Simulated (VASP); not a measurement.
# Al4B3P (P-3m1) in VASP: further runs

The runs below take Al4B3P through single point, with PBE.

Everything below comes from runs of VASP 6.6.1. Logs are shortened: lines on timing, memory, paths and dates and some standing lists are left out, and cuts for length are marked.

### 1 The cell of the first run

It takes space group P-3m1 (No. 164, trigonal). The conventional cell has a = 3.509 Å, b = 3.509 Å, c = 9.629 Å, α = 90.00°, β = 90.00°, γ = 120.00°. Within 3.3 Å of Al (site symmetry 3m) lie 3 B at 2.50 Å and 3 P at 2.58 Å and 3 Al at 2.85 Å. Within 2.9 Å of Al (site symmetry 3m) lie 6 B at 2.10 to 2.36 Å and 3 Al at 2.85 Å. Within 2.4 Å of B (site symmetry -3m) lie 2 B at 1.74 Å and 6 Al at 2.36 Å. B (site symmetry 3m) has 1 B at 1.74 Å and 3 Al at 2.10 Å within 2.3 Å. P (site symmetry -3m) has 6 Al at 2.58 Å and 2 B at 3.08 Å and 6 P at 3.51 Å within 3.6 Å.

The cell was generated, and may not be a known phase.

### 2 Single point, PBE

INCAR reads:

```
  ALGO = Normal
  EDIFF = 1E-7
  ENCUT = 520
  GGA = PE
  ISIF = 2
  ISMEAR = 0
  LASPH = True
  LCHARG = False
  LREAL = False
  LWAVE = False
  NBANDS = 23
  NELM = 60
  PREC = Accurate
  SIGMA = 0.2
```

KPOINTS reads:

```
k-points
0
Gamma
  5 5 2
```

POSCAR reads:

```
Al4B3P
1.0
    3.5091543726      0.0000000000      0.0000000000
   -1.7545771863      3.0390168325      0.0000000000
    0.0000000000      0.0000000000      9.6288130585
Al B P
4 3 1
Direct
    0.6666666667      0.3333333333      0.3335252223
    0.6666666667      0.3333333333      0.8749880369
    0.3333333333      0.6666666667      0.6664747777
    0.3333333333      0.6666666667      0.1250119631
    0.0000000000      0.0000000000      0.0000000000
    0.0000000000      0.0000000000      0.8194025258
    0.0000000000      0.0000000000      0.1805974742
    0.0000000000      0.0000000000      0.5000000000
```

Potentials or basis: VASP PAW PBE potentials, release 64 (Al, B, P).

On the command line:

```
$ cat potpaw_PBE.64/Al/POTCAR potpaw_PBE.64/B/POTCAR potpaw_PBE.64/P/POTCAR > POTCAR
$ mpirun -np 1 vasp_std > vasp.out
```

OUTCAR:

```text
EDIFF = 1E-7
   ENCUT = 520
   GGA = PE
   ISIF = 2
   ISMEAR = 0
   LASPH = True
   LREAL = False
   NELM = 60
   PREC = Accurate

 ion  position               nearest neighbor table
   1  0.667  0.333  0.334-   7 2.50   7 2.50   7 2.50   8 2.58   8 2.58   8 2.58   4 2.85   4 2.85
                             4 2.85
   2  0.667  0.333  0.875-   6 2.10   6 2.10   6 2.10   5 2.36   5 2.36   5 2.36   3 2.85   3 2.85
                             3 2.85   4 3.15   4 3.15   4 3.15
   3  0.333  0.667  0.666-   6 2.50   6 2.50   6 2.50   8 2.58   8 2.58   8 2.58   2 2.85   2 2.85
                             2 2.85
   4  0.333  0.667  0.125-   7 2.10   7 2.10   7 2.10   5 2.36   5 2.36   5 2.36   1 2.85   1 2.85
                             1 2.85   2 3.15   2 3.15   2 3.15
   5  0.000  0.000  0.000-   6 1.74   7 1.74   2 2.36   4 2.36   2 2.36   4 2.36   2 2.36   4 2.36

   6  0.000  0.000  0.819-   5 1.74   2 2.10   2 2.10   2 2.10   3 2.50   3 2.50   3 2.50
   7  0.000  0.000  0.181-   5 1.74   4 2.10   4 2.10   4 2.10   1 2.50   1 2.50   1 2.50
   8  0.000  0.000  0.500-   1 2.58   3 2.58   1 2.58   3 2.58   1 2.58   3 2.58

  LATTYP: Found a hexagonal cell.
 ALAT       =     3.5091543726
 C/A-ratio  =     2.7439126456

  Lattice vectors:

 A1 = (   3.5091543726,   0.0000000000,   0.0000000000)
 A2 = (  -1.7545771863,   3.0390168325,   0.0000000000)
 A3 = (   0.0000000000,   0.0000000000,   9.6288130585)

Analysis of symmetry for initial positions (statically):
=====================================================================
 Subroutine PRICEL returns:
 Original cell was already a primitive cell.

 Routine SETGRP: Setting up the symmetry group for a
 hexagonal supercell.

 Subroutine GETGRP returns: Found 12 space group operations
 (whereof 12 operations were pure point group operations)
 out of a pool of 24 trial point group operations.

The static configuration has the point symmetry D_3d.

Analysis of symmetry for dynamics (positions and initial velocities):
=====================================================================
 Subroutine PRICEL returns:
 Original cell was already a primitive cell.

 Routine SETGRP: Setting up the symmetry group for a
 hexagonal supercell.

 Subroutine GETGRP returns: Found 12 space group operations
 (whereof 12 operations were pure point group operations)
 out of a pool of 24 trial point group operations.

The dynamic configuration has the point symmetry D_3d.

 Subroutine INISYM returns: Found 12 space group operations
 (whereof 12 operations are pure point group operations),
 and found     1 'primitive' translations

----------------------------------------------------------------------------------------

                                     Primitive cell

  volume of cell :     102.6853

  direct lattice vectors                    reciprocal lattice vectors
     3.509154373  0.000000000  0.000000000     0.284968939  0.164526894  0.000000000
    -1.754577186  3.039016833  0.000000000     0.000000000  0.329053788  0.000000000
     0.000000000  0.000000000  9.628813059     0.000000000  0.000000000  0.103854961

  length of vectors
     3.509154373  3.509154373  9.628813059     0.329053788  0.329053788  0.103854961

  position of ions in fractional coordinates (direct lattice)
     0.666666667  0.333333333  0.333525222
     0.666666667  0.333333333  0.874988037
     0.333333333  0.666666667  0.666474778
     0.333333333  0.666666667  0.125011963
     0.000000000  0.000000000  0.000000000
     0.000000000  0.000000000  0.819402526
     0.000000000  0.000000000  0.180597474
     0.000000000  0.000000000  0.500000000

  ion indices of the primitive-cell ions
   primitive index   ion index
                 1           1
                 2           2
                 3           3
                 4           4
                 5           5
                 6           6
                 7           7
                 8           8

----------------------------------------------------------------------------------------

 KPOINTS: k-points

Automatic generation of k-mesh.
 Grid dimensions read from file:
 generate k-points for:    5    5    2

 Generating k-lattice:

  Cartesian coordinates                     Fractional coordinates (reciprocal lattice)
     0.056993788  0.032905379  0.000000000     0.200000000  0.000000000  0.000000000
     0.000000000  0.065810758  0.000000000     0.000000000  0.200000000  0.000000000
     0.000000000  0.000000000  0.051927480     0.000000000  0.000000000  0.500000000

  Length of vectors
     0.065810758  0.065810758  0.051927480

  Shift w.r.t. Gamma in fractional coordinates (k-lattice)
     0.000000000  0.000000000  0.000000000

 Subroutine IBZKPT returns following result:
 ===========================================

 Found     10 irreducible k-points:

 Following reciprocal coordinates:
            Coordinates               Weight
  0.000000  0.000000  0.000000      1.000000
  0.200000 -0.000000  0.000000      6.000000
  0.400000 -0.000000  0.000000      6.000000
  0.200000  0.200000  0.000000      6.000000
  0.400000  0.200000  0.000000      6.000000
  0.000000  0.000000  0.500000      1.000000
  0.200000 -0.000000  0.500000      6.000000
  0.400000 -0.000000  0.500000      6.000000
  0.200000  0.200000  0.500000      6.000000
  0.400000  0.200000  0.500000      6.000000
   k-points           NKPTS =     10   k-points in BZ     NKDIM =     10   number of bands    NBANDS=     23
   number of dos      NEDOS =    301   number of ions     NIONS =      8
   total plane-waves  NPLWV =  56448
   dimension x,y,z NGX =    28 NGY =   28 NGZ =   72
   dimension x,y,z NGXF=    56 NGYF=   56 NGZF=  144
   ions per type =               4   3   1
   NGX,Y,Z   is equivalent  to a cutoff of  13.26, 13.26, 12.43 a.u.
   NGXF,Y,Z  is equivalent  to a cutoff of  26.53, 26.53, 24.86 a.u.
 SYSTEM =  unknown system
   PREC   = accura    normal or accurate (medium, high low for compatibility)
   ISTART =      0    job   : 0-new  1-cont  2-samecut
   ICHARG =      2    charge: 1-file 2-atom 10-const
   ISPIN  =      1    spin polarized calculation?
   LNONCOLLINEAR =      F non collinear calculations
   LSORBIT =      F    spin-orbit coupling
   LASPH  =      T    aspherical Exc in radial PAW
   ENCUT  =  520.0 eV  38.22 Ry    6.18 a.u.   6.52  6.52 17.90*2*pi/ulx,y,z
   NELM   =     60;   NELMIN=  2; NELMDL= -5     # of ELM steps
   EDIFF  = 0.1E-06   stopping-criterion for ELM
   LREAL  =      F    real-space projection
   EDIFFG = 0.1E-05   stopping-criterion for IOM
   NSW    =      0    number of steps for IOM
   IBRION =     -1    ionic relax: 0-MD 1-quasi-New 2-CG
   NFREE  =      0    steps in history (QN), initial steepest desc. (CG)
   ISIF   =      2    stress and relaxation
   ISYM   =      2    0-nonsym 1-usesym 2-fastsym
   POTIM  = 0.5000    time-step for ionic-motion
   TEBEG  =    0.0;   TEEND  =   0.0 temperature during run
   PSTRESS=    0.0 pullay stress
   NELECT =      26.0000    total number of electrons
   NUPDOWN=      -1.0000    fix difference up-down
   EMIN   =  10.00;   EMAX   =-10.00  energy-range for DOS
   EFERMI =   0.00;   METHOD = LEGACY
   ISMEAR =     0;   SIGMA  =   0.20  broadening in eV -4-tet -1-fermi 0-gaus
   EFERMI_NEDOS =   21; number of points for ismear=-14 and -15
   IALGO  =     38    algorithm
   IMIX   =      4    mixing-type and parameters
     AMIX     =   0.40;   BMIX     =  1.00
     AMIX_MAG =   1.60;   BMIX_MAG =  1.00
  volume/ion in A,a.u.               =      12.84        86.62
  Fermi-wavevector in a.u.,A,eV,Ry     =   1.035690  1.957171 14.594344  1.072654
  Thomas-Fermi vector in A             =   2.170045
   LORBIT       =      0    0 simple, 1 ext, 2 COOP (PROOUT), +10 PAW based schemes
   GGA     = PE    functional components
   LHFCALC =     F    Hartree Fock is set to
   AEXX    =    0.0000 exact exchange contribution
   IVDW    =     0    specifies the selected vdW correction
   LEPSILON=     F    determine dielectric tensor
   LRPA    =     F    only Hartree local field effects (RPA)
 non-spin polarized calculation
 Gauss-broadening in eV      SIGMA  =   0.20
  energy-cutoff  :      520.00
  volume of cell :      102.69
 maximum number of plane-waves:      2819
 NGX is ok and might be reduce to    28
   NGX = 13   NGY = 13   NGZ = 35

 number of electron      26.0000000 magnetization

 Free energy of the ion-electron system (eV)
  ---------------------------------------------------
  ext. energy  EPLUGINS =         0.00000000
  ---------------------------------------------------
  free energy    TOTEN  =       -39.34784565 eV

  energy without entropy =      -39.28982134  energy(sigma->0) =      -39.31883350

 E-fermi :   7.5640     XC(G=0): -10.6047

 val. band max:        7.5173067267   @ k =   0.4000   0.2000   0.0000
 cond. band min:       7.5943649434   @ k =   0.2000  -0.0000   0.5000
 fundamental gap:      0.0770582167
 Fermi energy:         7.5640446227

 k-point     1 :       0.0000    0.0000    0.0000
  band No.  band energies     occupation
      1      -5.6554      2.00000
      2      -4.5165      2.00000
      3      -3.7156      2.00000
      4       0.4094      2.00000
      5       0.6167      2.00000
      6       5.4242      2.00000
[... 15 lines left out ...]
     22      12.6744      0.00000
     23      12.9153      0.00000

 k-point     2 :       0.2000   -0.0000    0.0000
  band No.  band energies     occupation
      1      -5.1201      2.00000
      2      -4.0119      2.00000
      3      -3.1806      2.00000
      4       0.8834      2.00000
      5       1.0652      2.00000
      6       3.1212      2.00000
[... 15 lines left out ...]
     22      13.4861      0.00000
     23      14.1388      0.00000
[... 180 lines left out ...]
     22      13.8698      0.00000
     23      14.0848      0.00000

 k-point    10 :       0.4000    0.2000    0.5000
  band No.  band energies     occupation
      1      -2.8545      2.00000
      2      -2.4297      2.00000
      3      -0.7153      2.00000
      4      -0.3262      2.00000
      5       0.7548      2.00000
      6       1.6923      2.00000
[... 15 lines left out ...]
     22      14.0662      0.00000
     23      15.0349      0.00000

------------------------ aborting loop because EDIFF is reached ----------------------------------------

  FORCE on cell =-STRESS in cart. coord.  units (eV):
  Direction    XX          YY          ZZ          XY          YZ          ZX
  --------------------------------------------------------------------------------------
  -------------------------------------------------------------------------------------
  Total       -0.1786520     -0.1786520      0.0580534      0.0000000      0.0000000     -0.0000000
  in kB       -2.7874703     -2.7874703      0.9057955      0.0000000      0.0000000     -0.0000000
  external PRESSURE =      -1.5563817 kB  Pullay stress =       0.0000000 kB

 VOLUME and BASIS-vectors are now :
 -----------------------------------------------------------------------------
  energy-cutoff  :      520.00
  volume of cell :      102.69
      direct lattice vectors                 reciprocal lattice vectors
     3.509154373  0.000000000  0.000000000     0.284968939  0.164526894  0.000000000
    -1.754577186  3.039016833  0.000000000     0.000000000  0.329053788  0.000000000
     0.000000000  0.000000000  9.628813059     0.000000000  0.000000000  0.103854961

 POSITION                                       TOTAL-FORCE (eV/Angst)
 -----------------------------------------------------------------------------------
      1.75458      1.01301      3.21145        -0.000000      0.000000      0.003940
      1.75458      1.01301      8.42510         0.000000      0.000000      0.003983
     -0.00000      2.02601      6.41736         0.000000     -0.000000     -0.003940
     -0.00000      2.02601      1.20372        -0.000000     -0.000000     -0.003983
      0.00000      0.00000      0.00000         0.000000      0.000000     -0.000000
      0.00000      0.00000      7.88987        -0.000000     -0.000000     -0.043936
      0.00000      0.00000      1.73894         0.000000      0.000000      0.043936
      0.00000      0.00000      4.81441         0.000000      0.000000     -0.000000
 -----------------------------------------------------------------------------------
    total drift:                               -0.000000      0.000000     -0.000000

  FREE ENERGIE OF THE ION-ELECTRON SYSTEM (eV)
  ---------------------------------------------------
  free  energy   TOTEN  =       -39.3478456527 eV

  energy  without entropy=      -39.2898213413  energy(sigma->0) =      -39.31883350
```

It took 54 s on 1 thread of Intel Xeon 8259CL, shared host; peak memory 0.23 GiB.

Results:

- Free energy: -39.3478 eV
- Pressure: -0.2 GPa
- Largest force: 0.044 eV/Å
- Band gap on the k mesh: zero (bands 13 and 14 overlap by 2.54 eV)

Forces in eV/Å, atoms in the order of the input:
```
Al   0.000  0.000  0.004
Al   0.000  0.000  0.004
Al   0.000  0.000 -0.004
Al   0.000  0.000 -0.004
B    0.000  0.000  0.000
B    0.000  0.000 -0.044
B    0.000  0.000  0.044
P    0.000  0.000  0.000
```

Caveat: the k points lie up to 0.41 Å⁻¹ apart, too coarse for converged energies and pressures of a metal.

(Continued in part 2 of 2.)

The gap in the log of VASP goes by the Fermi energy; the results here count the filled bands.